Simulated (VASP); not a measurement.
Input of a VASP 6.6.1 run:

The input INCAR:

```
PREC = Accurate
ENCUT = 520
EDIFF = 1E-7
ISMEAR = -1
SIGMA = 0.05
LREAL = Auto
LASPH = T
NELM = 60
ALGO = Normal
ISIF = 2
LWAVE = F
LCHARG = F
GGA = PS
NELECT = 344.0
ISYM = 0
NBANDS = 198
```

File KPOINTS:

```
Automatic mesh
0
Gamma
  1 1 1
  0.25 0.25 0.25
```

Contents of POSCAR:

```
K9Zn8F24
1.0
    8.1045260000      0.0000000000      0.0000000000
    0.0000000000      8.1045260000      0.0000000000
    0.0000000000      0.0000000000      8.1045260000
K Zn F
9 8 24
Direct
    0.9734200000      0.9797620000      0.0072740000
    0.0034000000      0.9881950000      0.5168150000
    0.9812260000      0.5364280000      0.0122440000
    0.0079580000      0.5074560000      0.4961060000
    0.5115760000      0.9933590000      0.0026520000
    0.5470470000      0.9209130000      0.5231500000
    0.5109690000      0.5189350000      0.0171870000
    0.5345260000      0.5293620000      0.5150390000
    0.1880130000      0.2654840000      0.1309260000
    0.2520440000      0.2585600000      0.7379530000
    0.2600440000      0.7631850000      0.2617460000
    0.2566570000      0.7256600000      0.7697150000
    0.7465390000      0.2475430000      0.2579900000
    0.7488930000      0.2502800000      0.7649990000
    0.7604920000      0.7506450000      0.2602020000
    0.7640580000      0.7450350000      0.7632390000
    0.3962960000      0.1911430000      0.4091170000
    0.2324280000      0.0922520000      0.9004410000
    0.2801110000      0.3660240000      0.5152990000
    0.2619340000      0.7784510000      0.0042110000
    0.2601620000      0.7345650000      0.5282250000
    0.8006370000      0.2540070000      0.0131810000
    0.6358740000      0.2271080000      0.4936380000
    0.7500040000      0.7490750000      0.0092160000
    0.7838090000      0.7383530000      0.5138110000
    0.9695070000      0.2356070000      0.3299430000
    0.9867960000      0.2514270000      0.7125050000
    0.0061040000      0.7797190000      0.2574590000
    0.0126210000      0.7594870000      0.7688290000
    0.4995200000      0.2632910000      0.2066920000
    0.5105730000      0.2698260000      0.8003350000
    0.5123190000      0.7379340000      0.2669980000
    0.5068890000      0.7369110000      0.7678820000
    0.2955700000      0.0061050000      0.2749210000
    0.2997340000      0.0663400000      0.5906620000
    0.2348610000      0.5332870000      0.2315840000
    0.2369190000      0.4838690000      0.8318020000
    0.7311650000      0.9955190000      0.2565400000
    0.7508810000      0.9958730000      0.7589100000
    0.7604520000      0.5022920000      0.2617860000
    0.7627600000      0.5006480000      0.7552010000
```

Potentials or basis: VASP PAW PBE potentials, release 64 (K_sv, Zn, F).

Run with:

```console
$ cat potpaw_PBE.64/K_sv/POTCAR potpaw_PBE.64/Zn/POTCAR potpaw_PBE.64/F/POTCAR > POTCAR
$ mpirun -np 1 vasp_std > vasp.out
```

Estimate the largest force.

0.108 eV/Å.

Forces in eV/Å, atoms in the order of the input:
```
K    0.005  0.004  0.007
K    0.001  0.001  0.000
K   -0.001 -0.005  0.002
K   -0.005  0.005 -0.001
K    0.001  0.001  0.002
K    0.003  0.000 -0.001
K   -0.007 -0.001 -0.003
K    0.006 -0.010 -0.003
K    0.002 -0.005 -0.005
Zn  -0.012  0.051  0.000
Zn  -0.001  0.061  0.023
Zn   0.007  0.023 -0.013
Zn  -0.049  0.015 -0.013
Zn   0.002 -0.011 -0.031
Zn   0.004 -0.009  0.004
Zn  -0.006  0.013 -0.004
Zn   0.024 -0.019 -0.042
F    0.002 -0.094  0.039
F   -0.057  0.092  0.006
F   -0.003  0.014  0.043
F    0.003  0.005 -0.055
F    0.008  0.006 -0.008
F    0.029  0.006  0.039
F   -0.016  0.004  0.012
F    0.025 -0.011 -0.010
F    0.095 -0.009  0.043
F    0.046  0.003 -0.012
F    0.020  0.005  0.003
F   -0.007  0.006 -0.005
F    0.006  0.026 -0.074
F   -0.057  0.006  0.007
F   -0.017 -0.001 -0.006
F    0.009 -0.002  0.012
F   -0.009  0.003 -0.016
F   -0.038 -0.083  0.037
F    0.002 -0.082 -0.004
F   -0.002  0.003  0.025
F   -0.007  0.018  0.002
F   -0.003  0.015  0.000
F   -0.007 -0.020  0.004
F    0.005 -0.024 -0.003
```

Caveat: the cell carries a net charge on a neutralising background, which shifts energy and pressure; the PAW data sets were made with another functional, which shifts forces and pressure a little.

The PBEsol single point behind this (41 atoms in its input) needed 17 min of wall time on one MPI rank of Intel Xeon Platinum 8259CL (Skylake/Cascade Lake). The host was shared with other jobs, which can slow a run.
